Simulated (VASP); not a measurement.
Input of a VASP 6.6.1 run:

File INCAR:

```
SYSTEM = Y3Tl4
PREC = Accurate
ENCUT = 400
EDIFF = 1E-6
ISMEAR = -1
SIGMA = 0.05
LREAL = .False.
LASPH = .True.
NELM = 120
ALGO = Normal
ISIF = 2
LWAVE = .False.
LCHARG = .True.
GGA = PE
LELF = .True.
LVHAR = .True.
NBANDS = 52
GGA_COMPAT = .False.
```

Contents of KPOINTS:

```
Automatic mesh
0
Gamma
  2 2 4
  0 0 0
```

Contents of POSCAR:

```
Y3Tl4
1.0
    7.7143950000      3.8516810000      0.0259790000
    0.0146640000      7.6740340000     -0.0097200000
    0.0154200000     -0.0048600000      3.8589570000
Y Tl
3 4
Direct
    0.2728333856      0.6100651990      0.4794746081
    0.7234064627      0.3700659468      0.4933303648
    0.7094137213      0.8809673885      0.5508320367
    0.9801762018      0.9815148470      0.0066586196
    0.0089823793      0.5164071996      0.0390261215
    0.4964069076      0.2414317309      0.0173592402
    0.4957448003      0.7428580893      0.9384902777
```

Potentials or basis: VASP PAW PBE potentials, release 64 (Y_sv, Tl_d).

The run is started by

```console
$ cat potpaw_PBE.64/Y_sv/POTCAR potpaw_PBE.64/Tl_d/POTCAR > POTCAR
$ mpirun -np 1 vasp_std > vasp.out
```

(1) Estimate the largest force.

(2) Estimate the band gap on the k mesh.

(3) Estimate the pressure.

Results:

(1) 1.098 eV/Å.

(2) zero (an odd number of electrons rules out a gap without spin polarisation).

(3) -0.8 GPa.

Caveat: the k points lie up to 0.46 Å⁻¹ apart, too coarse for converged energies and pressures of a metal; spin-orbit coupling is left out, which moves the levels of the heavy elements; forces of over 1 eV/Å act on the atoms, so gaps and moduli don't describe the material at rest.

The PBE single point behind this (7 atoms in its input) took 2.7 min on one MPI rank of Intel Xeon Platinum 8259CL (Skylake/Cascade Lake). The host was shared with other jobs, which can slow a run.
